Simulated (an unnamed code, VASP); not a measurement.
# One calculation of AlGaAs2, two programs

```xyz
4
Lattice="2.0043 1.1572 6.5443 -2.0043 1.1572 6.5443 0.0000 -2.3143 6.5443" Properties=species:S:1:pos:R:3 pbc="T T T"
Al    0.0000    0.0000   19.6284
Ga    0.0000    0.0000    9.9191
As    0.0000    0.0000    2.4541
As    0.0000    0.0000   12.2724
```

Alike in both runs: task single point; functional PBEsol; k mesh 12 × 12 × 12; occupations gaussian, width 0.05 eV; no spin polarisation.

|  | VASP | unnamed code |
| --- | --- | --- |
| version | VASP 6.6.1 | unnamed code |
| potentials or method | VASP PAW PBE potentials, release 64 (Al, Ga_d, As) | scalar-relativistic, plane waves, PAW |
| plane-wave cutoff (eV) | 500 | 420 |
| valence electrons in the cell | 26 | 46 |

```tsv
	VASP	unnamed code	unnamed code less VASP
gap on the k mesh at the Fermi level (eV)	0.82	0.81	-0.009
least direct gap on the mesh (eV)	0.82	0.81	-0.009
pressure (GPa)	0.4	0.2	-0.23
traceless stress, the component that is largest in VASP (GPa)	1.75	1.74	-0.016
rms of the force components (eV/Å)	0.421	0.419	-0.0026
```

VASP's potentials were made for PBE, not for PBEsol. Atom by atom the forces differ by 0.004 eV/Å (rms over components). VASP's potentials hold 26 valence electrons a cell and the unnamed code's 46, so a difference there can come from the potentials and not from the codes.

Cost of the runs:

- unnamed code: 14 s of wall time on 1 thread of an AMD EPYC 9R45 (Zen 5), started by `dft run input.yaml --threads 1 --pin off --max-ram 2560MiB --backend cpu --events-out ev --progress --plain --runs-dir out`.

Each time is that of a single run on a shared host, so it is rough. A time includes anything else that the run computed. The unnamed code was a development build.
